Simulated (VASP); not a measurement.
The system is CClH3, in a box.

```
CELL_PARAMETERS angstrom
12.76707 0.00000 0.00000
0.00000 13.26707 0.00000
0.00000 0.00000 13.76707
ATOMIC_POSITIONS crystal
C 0.49971 0.51448 0.49583
Cl 0.53761 0.39988 0.55477
H 0.55738 0.57256 0.51337
H 0.42222 0.53619 0.52245
H 0.49747 0.50112 0.41750
```

Base run:

```yaml
Program: VASP 6.6.1
Functional: RPBE
Potentials_or_basis: VASP PAW PBE potentials, release 64 (C, Cl, H)
Cutoff: 520 eV
k_mesh: 1 × 1 × 1
Occupations: gaussian, width 0.005 eV
Spin: no spin polarisation
```

Its results: gap between the frontier levels 6.16 eV; largest force 0.109 eV/Å.

Q: The run is repeated on the same cell with these changes: functional from RPBE to LDA; potentials or basis from VASP PAW PBE potentials, release 64 (C, Cl, H) to VASP PAW LDA potentials, release 64 (C, Cl, H). What comes out?

A: Gap between the frontier levels 6.24 eV; largest force 0.617 eV/Å.

Caveats: the PAW data sets were made with another functional, which shifts forces and pressure a little (at least some runs).

Wall-clock times with 5 atoms in the input: RPBE single point, 3.5 min on one MPI rank of Intel Xeon (Emerald Rapids); LDA single point, 4.9 min on one MPI rank of Intel Xeon 8481C. Launch command: `mpirun -np 1 vasp_gam > vasp.out`. This isn't a like-for-like benchmark. The hosts were shared, so the times are rough.
